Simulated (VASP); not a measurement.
Crystal: Ca.

```
Ca
1.0
    -2.24000    2.24000    2.24000
     2.24000   -2.24000    2.24000
     2.24000    2.24000   -2.24000
Ca
1
Direct
  0.00000 0.00000 0.00000
```

This isn't the form of Ca at room conditions, which is fcc.

Base run:

* Program: VASP 6.6.1
* Functional: PBEsol
* Potentials or basis: VASP PAW PBE potentials, release 64 (Ca_sv)
* Cutoff: 500 eV
* k mesh: 10 × 10 × 10
* Occupations: fermi-dirac, width 0.05 eV
* Spin: no spin polarisation

Its results: band gap on the k mesh zero (bands 5 and 6 overlap by 0.27 eV); pressure -1.5 GPa.

Q: The run is repeated on the same cell with these changes: functional from PBEsol to r2SCAN; cutoff from 500 eV to 550 eV; k mesh from 10 × 10 × 10, through Γ to 10 × 10 × 10, shifted. What comes out?

A: Band gap on the k mesh zero (bands 5 and 6 overlap by 0.55 eV); pressure -0.6 GPa.

Several settings changed at once.

Caveats: the PAW data sets were made with another functional, which shifts forces and pressure a little.

Wall-clock times: PBEsol single point, 12 s; r2SCAN single point, 59 s. They ran on one MPI rank of AMD EPYC 7R13 (Zen 3). Launch command: `mpirun -np 1 vasp_std > vasp.out`. Each time covers all that its run computed. The hosts were shared, so the times are rough.
